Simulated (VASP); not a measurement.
# Ca7MoF16 (a cell with a defect) in VASP: notebook, part 2 of 2

VASP 6.6.1. The steps go on from the part before.

## (3) Single point, PBEsol

INCAR reads:

```
PREC = Accurate
ENCUT = 520
EDIFF = 1E-6
ISMEAR = 0
SIGMA = 0.05
LREAL = False
LASPH = True
NELM = 120
ALGO = Normal
ISIF = 2
LWAVE = False
LCHARG = True
GGA = PS
LELF = True
LVHAR = True
NELECT = 194.0
ISYM = 0
NBANDS = 116
GGA_COMPAT = False
```

KPOINTS reads:

```
Automatic mesh
0
Gamma
  1 1 1
  0.25 0.25 0.25
```

POSCAR reads:

```
Ca7MoF16
1.0
   10.8426760000      0.0000000000      0.0000000000
    0.0000000000      5.4213380000      0.0000000000
    0.0000000000      0.0000000000      5.4213380000
F Ca Mo
16 7 1
Direct
    0.3813530000      0.2582650000      0.2638230000
    0.8759570000      0.2294180000      0.2605410000
    0.1336290000      0.7490700000      0.2545250000
    0.6231340000      0.7504950000      0.2355240000
    0.1262280000      0.2482150000      0.7800330000
    0.6246420000      0.2468780000      0.7818940000
    0.1293200000      0.2457980000      0.2501590000
    0.6188470000      0.2503460000      0.2551890000
    0.3694750000      0.7561150000      0.7169560000
    0.8720990000      0.7548920000      0.7479950000
    0.3750890000      0.7382870000      0.2677200000
    0.8728470000      0.7743510000      0.2642910000
    0.3744420000      0.2624990000      0.7556850000
    0.8775750000      0.2411440000      0.7518560000
    0.1359890000      0.7535890000      0.7485020000
    0.6205710000      0.7648430000      0.7573500000
    0.0041750000      0.9997520000      0.9799560000
    0.4993330000      0.9822590000      0.9981280000
    0.2432110000      0.4964930000      0.0160800000
    0.7407900000      0.5139420000      0.0033930000
    0.2635580000      0.0066230000      0.4893500000
    0.7421540000      0.0099990000      0.4927970000
    0.0084630000      0.4899320000      0.4957700000
    0.4912260000      0.4878910000      0.5022070000
```

Potentials or basis: VASP PAW PBE potentials, release 64 (F, Ca_sv, Mo_sv).

The run is started by

```bash
$ cat potpaw_PBE.64/F/POTCAR potpaw_PBE.64/Ca_sv/POTCAR potpaw_PBE.64/Mo_sv/POTCAR > POTCAR
$ mpirun -np 1 vasp_std > vasp.out
```

OUTCAR:

```text
PREC = Accurate
   ENCUT = 520
   EDIFF = 1E-6
   ISMEAR = 0
   LREAL = False
   LASPH = True
   NELM = 120
   ISIF = 2
   GGA = PS
   NELECT = 194.0
   ISYM = 0

 ion  position               nearest neighbor table
   1  0.381  0.258  0.264-  24 2.15  21 2.23  19 2.39  18 2.44
   2  0.876  0.229  0.261-  22 2.26  23 2.38  17 2.41
   3  0.134  0.749  0.255-  19 2.23  23 2.35  21 2.36  17 2.46
   4  0.623  0.750  0.236-  20 2.20  18 2.24  22 2.36  24 2.48
   5  0.126  0.248  0.780-  17 2.18  19 2.25  23 2.39  21 2.53
   6  0.625  0.247  0.782-  20 2.26  18 2.30  22 2.39  24 2.47
   7  0.129  0.246  0.250-  19 2.23  23 2.29  21 2.34  17 2.40
   8  0.619  0.250  0.255-  22 2.27  24 2.32  20 2.38  18 2.39
   9  0.369  0.756  0.717-  21 2.16  24 2.28  18 2.41
  10  0.872  0.755  0.748-  17 2.32  20 2.38  22 2.41  23 2.47
  11  0.375  0.738  0.268-  21 2.24  24 2.25  19 2.37  18 2.39
  12  0.873  0.774  0.264-  22 2.27  17 2.43  20 2.46  23 2.47
  13  0.374  0.262  0.756-  24 2.23  21 2.34  19 2.37  18 2.42
  14  0.878  0.241  0.752-  17 2.26  22 2.39  23 2.40  20 2.50
  15  0.136  0.754  0.749-  17 2.32  19 2.32  21 2.40  23 2.42
  16  0.621  0.765  0.757-  18 2.20  20 2.31  22 2.36  24 2.48
  17  0.004  1.000  0.980-   5 2.18  14 2.26  10 2.32  15 2.32   7 2.40   2 2.41  12 2.43   3 2.46

  18  0.499  0.982  0.998-  16 2.20   4 2.24   6 2.30  11 2.39   8 2.39   9 2.41  13 2.42   1 2.44

  19  0.243  0.496  0.016-   3 2.23   7 2.23   5 2.25  15 2.32  11 2.37  13 2.37   1 2.39
  20  0.741  0.514  0.003-   4 2.20   6 2.26  16 2.31  10 2.38   8 2.38  12 2.46  14 2.50
  21  0.264  0.007  0.489-   9 2.16   1 2.23  11 2.24  13 2.34   7 2.34   3 2.36  15 2.40   5 2.53

  22  0.742  0.010  0.493-   2 2.26   8 2.27  12 2.27  16 2.36   4 2.36  14 2.39   6 2.39  10 2.41

  23  0.008  0.490  0.496-   7 2.29   3 2.35   2 2.38   5 2.39  14 2.40  15 2.42  12 2.47  10 2.47

  24  0.491  0.488  0.502-   1 2.15  13 2.23  11 2.25   9 2.28   8 2.32   6 2.47  16 2.48   4 2.48

IMPORTANT INFORMATION: All symmetrisations will be switched off!
NOSYMM: (Re-)initialisation of all symmetry stuff for point group C_1.

----------------------------------------------------------------------------------------

                                     Primitive cell

  volume of cell :     318.6761

  direct lattice vectors                    reciprocal lattice vectors
    10.842676000  0.000000000  0.000000000     0.092228155  0.000000000  0.000000000
     0.000000000  5.421338000  0.000000000     0.000000000  0.184456309  0.000000000
     0.000000000  0.000000000  5.421338000     0.000000000  0.000000000  0.184456309

  length of vectors
    10.842676000  5.421338000  5.421338000     0.092228155  0.184456309  0.184456309

  position of ions in fractional coordinates (direct lattice)
     0.381353000  0.258265000  0.263823000
     0.875957000  0.229418000  0.260541000
     0.133629000  0.749070000  0.254525000
     0.623134000  0.750495000  0.235524000
     0.126228000  0.248215000  0.780033000
     0.624642000  0.246878000  0.781894000
[... 16 lines left out ...]
     0.008463000  0.489932000  0.495770000
     0.491226000  0.487891000  0.502207000

  ion indices of the primitive-cell ions
   primitive index   ion index
                 1           1
                 2           2
                 3           3
                 4           4
                 5           5
                 6           6
[... 16 lines left out ...]
                23          23
[... 30 lines left out ...]
  0.250000  0.250000  0.250000      2.000000
  0.250000 -0.250000  0.250000      2.000000
  0.250000 -0.250000 -0.250000      2.000000
  0.250000  0.250000 -0.250000      2.000000
   k-points           NKPTS =      4   k-points in BZ     NKDIM =      4   number of bands    NBANDS=    116
   number of dos      NEDOS =    301   number of ions     NIONS =     24
   total plane-waves  NPLWV = 134400
   dimension x,y,z NGX =    84 NGY =   40 NGZ =   40
   dimension x,y,z NGXF=   168 NGYF=   80 NGZF=   80
   ions per type =              16   7   1
   NGX,Y,Z   is equivalent  to a cutoff of  12.88, 12.27, 12.27 a.u.
   NGXF,Y,Z  is equivalent  to a cutoff of  25.76, 24.53, 24.53 a.u.
 SYSTEM =  unknown system
   PREC   = accura    normal or accurate (medium, high low for compatibility)
   ISTART =      0    job   : 0-new  1-cont  2-samecut
   ICHARG =      2    charge: 1-file 2-atom 10-const
   ISPIN  =      1    spin polarized calculation?
   LNONCOLLINEAR =      F non collinear calculations
   LSORBIT =      F    spin-orbit coupling
   LASPH  =      T    aspherical Exc in radial PAW
   ENCUT  =  520.0 eV  38.22 Ry    6.18 a.u.  20.16 10.08 10.08*2*pi/ulx,y,z
   NELM   =    120;   NELMIN=  2; NELMDL= -5     # of ELM steps
   EDIFF  = 0.1E-05   stopping-criterion for ELM
   LREAL  =      F    real-space projection
   EDIFFG = 0.1E-04   stopping-criterion for IOM
   NSW    =      0    number of steps for IOM
   IBRION =     -1    ionic relax: 0-MD 1-quasi-New 2-CG
   NFREE  =      0    steps in history (QN), initial steepest desc. (CG)
   ISIF   =      2    stress and relaxation
   ISYM   =      0    0-nonsym 1-usesym 2-fastsym
   POTIM  = 0.5000    time-step for ionic-motion
   TEBEG  =    0.0;   TEEND  =   0.0 temperature during run
   PSTRESS=    0.0 pullay stress
   NELECT =     194.0000    total number of electrons
   NUPDOWN=      -1.0000    fix difference up-down
   EMIN   =  10.00;   EMAX   =-10.00  energy-range for DOS
   EFERMI =   0.00;   METHOD = LEGACY
   ISMEAR =     0;   SIGMA  =   0.05  broadening in eV -4-tet -1-fermi 0-gaus
   EFERMI_NEDOS =   21; number of points for ismear=-14 and -15
   IALGO  =     38    algorithm
   IMIX   =      4    mixing-type and parameters
     AMIX     =   0.40;   BMIX     =  1.00
     AMIX_MAG =   1.60;   BMIX_MAG =  1.00
  volume/ion in A,a.u.               =      13.28        89.61
  Fermi-wavevector in a.u.,A,eV,Ry     =   1.387476  2.621950 26.192448  1.925091
  Thomas-Fermi vector in A             =   2.511694
   LORBIT       =      0    0 simple, 1 ext, 2 COOP (PROOUT), +10 PAW based schemes
   GGA     = PS    functional components
   LHFCALC =     F    Hartree Fock is set to
   AEXX    =    0.0000 exact exchange contribution
   IVDW    =     0    specifies the selected vdW correction
   LEPSILON=     F    determine dielectric tensor
   LRPA    =     F    only Hartree local field effects (RPA)
 non-spin polarized calculation
 Gauss-broadening in eV      SIGMA  =   0.05
  energy-cutoff  :      520.00
  volume of cell :      318.68
 maximum number of plane-waves:      8589
 NGX is ok and might be reduce to    80
   NGX = 41   NGY = 21   NGZ = 21

 number of electron     194.0000004 magnetization

 Free energy of the ion-electron system (eV)
  ---------------------------------------------------
  ext. energy  EPLUGINS =         0.00000000
  ---------------------------------------------------
  free energy    TOTEN  =      -146.70062908 eV

  energy without entropy =     -146.63401766  energy(sigma->0) =     -146.66732337

 E-fermi :   0.4400     XC(G=0): -10.0171

 val. band max:        0.4384902246   @ k =   0.2500  -0.2500   0.2500
 cond. band min:       0.4409413011   @ k =   0.2500   0.2500  -0.2500
 fundamental gap:      0.0024510765
 Fermi energy:         0.4400017658

 k-point     1 :       0.2500    0.2500    0.2500
  band No.  band energies     occupation
      1     -62.1816      2.00000
      2     -37.5446      2.00000
      3     -36.2229      2.00000
      4     -36.1521      2.00000
      5     -36.1355      2.00000
      6     -36.1292      2.00000
[... 437 lines left out ...]
    108       8.4488      0.00000
    109       8.5477      0.00000
 [bands above 109 left out]

------------------------ aborting loop because EDIFF is reached ----------------------------------------

  FORCE on cell =-STRESS in cart. coord.  units (eV):
  Direction    XX          YY          ZZ          XY          YZ          ZX
  --------------------------------------------------------------------------------------
  -------------------------------------------------------------------------------------
  Total      -20.5880920    -18.7455818    -18.2124142     -0.2604346     -0.3717593     -0.6203288
  in kB     -103.5087902    -94.2453771    -91.5648210     -1.3093624     -1.8690587     -3.1187680
  external PRESSURE =     -96.4396628 kB  Pullay stress =       0.0000000 kB

 VOLUME and BASIS-vectors are now :
 -----------------------------------------------------------------------------
  energy-cutoff  :      520.00
  volume of cell :      318.68
      direct lattice vectors                 reciprocal lattice vectors
    10.842676000  0.000000000  0.000000000     0.092228155  0.000000000  0.000000000
     0.000000000  5.421338000  0.000000000     0.000000000  0.184456309  0.000000000
     0.000000000  0.000000000  5.421338000     0.000000000  0.000000000  0.184456309

 POSITION                                       TOTAL-FORCE (eV/Angst)
 -----------------------------------------------------------------------------------
      4.13489      1.40014      1.43027         1.487401      1.132993      0.876213
      9.49772      1.24375      1.41248        -0.451905      0.813211     -0.299883
      1.44890      4.06096      1.37987         0.246416      0.085837     -0.043130
      6.75644      4.06869      1.27686        -1.547436     -0.817940      1.574619
      1.36865      1.34566      4.22882         0.829270      0.349641     -0.949514
      6.77279      1.33841      4.23891        -1.573520      1.005303     -1.645936
[... 16 lines left out ...]
      0.09176      2.65609      2.68774        -0.561883      0.330367      0.347511
      5.32620      2.64502      2.72263        -0.204958      0.536294      0.015042
 -----------------------------------------------------------------------------------
    total drift:                               -0.003966      0.001047     -0.000956

  FREE ENERGIE OF THE ION-ELECTRON SYSTEM (eV)
  ---------------------------------------------------
  free  energy   TOTEN  =      -146.7006290844 eV

  energy  without entropy=     -146.6340176582  energy(sigma->0) =     -146.66732337
```

Run time: 19 min. Hardware: 1 thread of Intel Xeon 8259CL, shared host; peak memory 0.43 GiB.

What came out:

- Free energy: -146.7006 eV
- Largest force: 3.623 eV/Å

Forces on the atoms (eV/Å):
```
F    1.487  1.133  0.876
F   -0.452  0.813 -0.300
F    0.246  0.086 -0.043
F   -1.547 -0.818  1.575
F    0.829  0.350 -0.950
F   -1.574  1.005 -1.646
F    0.568 -0.077  0.428
F   -1.648  1.301  1.371
F    2.245 -1.855  0.206
F   -0.434 -0.376  0.127
F    1.858 -1.311  0.287
F   -0.310 -0.794 -0.353
F    1.699  1.079 -1.275
F   -0.673  0.460 -0.074
F    0.226 -0.144 -0.021
F   -1.266 -1.461 -1.436
Ca  -0.463 -0.439  0.721
Ca  -0.132  0.447  0.000
Ca  -1.682  0.362 -0.587
Ca   2.947 -0.328 -0.215
Ca  -3.603 -0.006  0.376
Ca   2.444 -0.294  0.572
Ca  -0.562  0.330  0.348
Mo  -0.205  0.536  0.015
```

Caveat: the k points lie up to 0.58 Å⁻¹ apart; the cell carries a net charge on a neutralising background, which shifts energy and pressure; the cell is charged against a uniform background, so pressure and absolute levels hang on convention; the PAW data sets were made with another functional, which shifts forces and pressure a little.

## (4) Single point, PBEsol+D3(BJ)

INCAR reads:

```
PREC = Accurate ; ENCUT = 520
EDIFF = 1E-6 ; ISMEAR = -1
SIGMA = 0.05 ; LREAL = False
LASPH = True ; NELM = 120
ALGO = Normal ; ISIF = 2
LWAVE = False ; LCHARG = False
GGA = PS ; IVDW = 12
NELECT = 194.0 ; ISYM = 0
NBANDS = 116 ; GGA_COMPAT = False
```

KPOINTS is that of step 3.

POSCAR is that of step 3.

The run is started by

```bash
$ cat potpaw_PBE.64/F/POTCAR potpaw_PBE.64/Ca_sv/POTCAR potpaw_PBE.64/Mo_sv/POTCAR > POTCAR
$ mpirun -np 1 vasp_std > vasp.out
```

It took 11 min on 1 thread of Intel Xeon 8259CL, shared host; peak memory 0.41 GiB.

The run converged. Its results:

* Free energy: -150.3271 eV
* Largest force: 3.596 eV/Å
* Dispersion energy per atom: -0.147 eV

Forces in eV/Å, atoms in the order of the input:
```
F    1.479  1.126  0.870
F   -0.446  0.821 -0.297
F    0.235  0.086 -0.043
F   -1.537 -0.812  1.567
F    0.817  0.349 -0.950
F   -1.561  0.999 -1.640
F    0.557 -0.076  0.428
F   -1.635  1.291  1.365
F    2.242 -1.848  0.212
F   -0.425 -0.365  0.119
F    1.855 -1.305  0.280
F   -0.303 -0.801 -0.346
F    1.692  1.073 -1.270
F   -0.666  0.452 -0.077
F    0.213 -0.144 -0.021
F   -1.256 -1.455 -1.429
Ca  -0.423 -0.443  0.722
Ca  -0.139  0.447 -0.001
Ca  -1.659  0.363 -0.586
Ca   2.891 -0.328 -0.208
Ca  -3.576 -0.006  0.377
Ca   2.385 -0.294  0.569
Ca  -0.526  0.334  0.342
Mo  -0.214  0.538  0.017
```

Levels at points of the mesh, in eV from the Fermi level:
```
           k point  band 95  band 96  band 97  band 98  band 99  band 100  band 101  band 102
(0.25, 0.25, 0.25)    -0.18    -0.12    -0.02    -0.01     1.15      1.33      1.41      5.52
```

Caveat: the k points lie up to 0.58 Å⁻¹ apart; the cell carries a net charge on a neutralising background, which shifts energy and pressure; the cell is charged against a uniform background, so pressure and absolute levels hang on convention; the PAW data sets were made with another functional, which shifts forces and pressure a little.

## (5) Single point, PBEsol

INCAR reads:

```
SYSTEM = Ca7MoF16
PREC = Accurate
ENCUT = 520
EDIFF = 1E-6
ISMEAR = -1
SIGMA = 0.05
LREAL = .False.
LASPH = .True.
NELM = 120
ALGO = Normal
ISIF = 2
LWAVE = .False.
LCHARG = .False.
GGA = PS
NBANDS = 116
NELECT = 195.0
GGA_COMPAT = .False.
```

KPOINTS reads:

```
Automatic mesh
0
Gamma
  2 2 2
  0.5 0.5 0.5
```

POSCAR is that of step 4.

The run is started by

```bash
$ cat potpaw_PBE.64/F/POTCAR potpaw_PBE.64/Ca_sv/POTCAR potpaw_PBE.64/Mo_sv/POTCAR > POTCAR
$ mpirun -np 1 vasp_std > vasp.out
```

Run time: 9.1 min. Hardware: 1 thread of Intel Xeon 8259CL, shared host; peak memory 0.4 GiB.

It converged, with:

```
Free energy   : -145.7878 eV
Largest force : 2.711 eV/Å
```

Forces in eV/Å, atoms in the order of the input:
```
F    0.873  0.610  0.381
F   -0.242  1.000 -0.311
F    0.098  0.078 -0.050
F   -1.256 -0.572  1.288
F    0.708  0.350 -0.952
F   -1.246  0.751 -1.348
F    0.440 -0.070  0.422
F   -1.262  0.927  1.036
F    1.764 -1.366  0.541
F   -0.216 -0.387  0.176
F    1.345 -0.867 -0.130
F   -0.121 -0.977 -0.403
F    1.132  0.650 -0.807
F   -0.438  0.470 -0.055
F    0.047 -0.154 -0.009
F   -0.973 -1.172 -1.159
Ca  -0.929 -0.470  0.755
Ca  -0.062  0.486 -0.006
Ca  -0.890  0.345 -0.590
Ca   2.490 -0.327 -0.144
Ca  -2.679 -0.015  0.417
Ca   2.039 -0.277  0.493
Ca  -0.999  0.359  0.309
Mo   0.376  0.627  0.146
```

Levels at points of the mesh, in eV from the Fermi level:
```
           k point  band 94  band 95  band 96  band 97  band 98  band 99  band 100  band 101  band 102  band 103
(0.25, 0.25, 0.25)    -1.80    -1.66    -1.55    -0.06    -0.05     1.06      1.22      1.31      4.49      5.26
```

Caveat: the k points lie up to 0.58 Å⁻¹ apart, too coarse for converged energies and pressures of a metal; the cell carries a net charge on a neutralising background, which shifts energy and pressure; the cell is charged against a uniform background, so pressure and absolute levels hang on convention; the PAW data sets were made with another functional, which shifts forces and pressure a little; an odd number of electrons without spin polarisation forces a metal; a magnetic or distorted state may lie lower.
